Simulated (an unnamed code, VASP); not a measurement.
# BP in VASP and in the unnamed code

```
B P
1.0
     0.00000    2.26900    2.26900
     2.26900    0.00000    2.26900
     2.26900    2.26900    0.00000
B P
1 1
Direct
  0.00000 0.00000 0.00000
  0.25000 0.25000 0.25000
```

Alike in both runs: task electric field gradients; functional PBE; k mesh 16 × 16 × 16; occupations fermi-dirac, width 0.02 eV; collinear spin.

|  | VASP | unnamed code |
| --- | --- | --- |
| version | VASP 6.6.1 | unnamed code |
| potentials or method | VASP PAW PBE potentials, release 64 (B, P) | plane-wave PAW, scalar-relativistic |
| plane-wave cutoff (eV) | 420 | 420 |
| valence electrons in the cell | 8 | 8 |

|  | VASP | unnamed code | unnamed code less VASP |
| --- | --- | --- | --- |
| gap on the k mesh at the Fermi level (eV) | 1.25 | 1.25 | +0.004 |
| net moment per atom (μB) | 0.00 | 0.00 | 0.000 |

The functional is the same, so the differences come from potentials, cutoffs and numerics. The unnamed code's warnings: seeded moment not kept.

Cost of the runs:

|  | VASP | unnamed code |
| --- | --- | --- |
| wall time | not given | 49 s |
| run on | 1 core | 1 thread |
| processor | Intel Xeon 6975P-C (Granite Rapids) | Intel Xeon at 2.5 GHz (Skylake/Cascade Lake) |
| launch command | `mpirun -np 1 vasp_std > vasp.out` | `dft run input.yaml --threads 1 --pin off --max-ram 3072MiB --backend cpu --events-out ev --progress --plain --runs-dir out` |

Each time is that of a single run on a shared host, so it is rough. A run may also have computed things that aren't shown. The unnamed code was a development build.
